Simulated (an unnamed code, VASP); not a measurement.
# Two plane-wave programs on AlMo3C

Contents of INCAR:

```
  ALGO = Normal
  EDIFF = 1E-7
  ENCUT = 520
  GGA = PE
  ISIF = 2
  ISMEAR = 0
  LASPH = T
  LCHARG = T
  LELF = T
  LREAL = F
  LVHAR = T
  LWAVE = F
  NBANDS = 32
  NELM = 80
  PREC = Accurate
  SIGMA = 0.1
```

KPOINTS

```
k-points
0
Gamma
  4 4 4
```

POSCAR

```
AlMo3C
1.0
    4.3747603900      0.0000000000      0.0000000000
    0.0000000000      4.3747603900      0.0000000000
    0.0000000000      0.0000000000      4.9696926300
Al Mo C
1 3 1
Direct
    0.0000000000      0.0000000000      0.0000000000
    0.0000000000      0.0000000000      0.5000000000
    0.0000000000      0.5000000000      0.7643185400
    0.5000000000      0.0000000000      0.2356814600
    0.5000000000      0.5000000000      0.0000000000
```

Input for the unnamed code:

```yaml
crystal:
  lattice:
    - [4.37476039, 0.0, 0.0]
    - [0.0, 4.37476039, 0.0]
    - [0.0, 0.0, 4.96969263]
  atoms:
    - { symbol: Al, position: [0.0, 0.0, 0.0] }
    - { symbol: Mo, position: [0.0, 0.0, 0.5] }
    - { symbol: Mo, position: [0.0, 0.5, 0.76431854] }
    - { symbol: Mo, position: [0.5, 0.0, 0.23568146] }
    - { symbol: C, position: [0.5, 0.5, 0.0] }
basis:
  ecutwfc: 420
kpoints:
  mp_grid: { grid: [4, 4, 4] }
hamiltonian:
  xc: pbe
scf:
  occupations: { method: gaussian, width: 0.1 }
  lower_state_search: "off"
output:
  forces: true
  stress: true
  eigenvalues: true
```

Alike in both runs: task single point; functional PBE; k mesh 4 × 4 × 4; occupations gaussian, width 0.1 eV; no spin polarisation.

|  | VASP | unnamed code |
| --- | --- | --- |
| version | VASP 6.6.1 | unnamed code |
| potentials or method | VASP PAW PBE potentials, release 64 (Al, Mo_sv, C) | scalar-relativistic, plane waves, PAW |
| plane-wave cutoff (eV) | 520 | 420 |
| valence electrons in the cell | 49 | 49 |

|  | VASP | unnamed code | unnamed code less VASP |
| --- | --- | --- | --- |
| gap on the k mesh at the Fermi level (eV) | none | none | - |
| pressure (GPa) | -5.7 | -5.9 | -0.18 |
| traceless stress, the component that is largest in VASP (GPa) | 12.13 | 12.14 | +0.004 |
| rms of the force components (eV/Å) | 0.372 | 0.368 | -0.0039 |

Atom by atom the forces differ by 0.004 eV/Å (rms over components). A gap of «none» marks a metal or a gap that the smearing closes.

Time and hardware:

|  | unnamed code | VASP |
| --- | --- | --- |
| wall time | 4.3 s | not given |
| run on | 1 thread | 1 core |
| processor | Arm Neoverse V1 | Intel Xeon 8259CL |
| launch command | `dft run input.yaml --threads 1 --pin off --max-ram 2560MiB --backend cpu --events-out ev --progress --plain --runs-dir out` | `mpirun -np 1 vasp_std > vasp.out` |

Each time is that of a single run on a shared host, so it is rough. A time includes anything else that the run computed. The unnamed code was a development build.
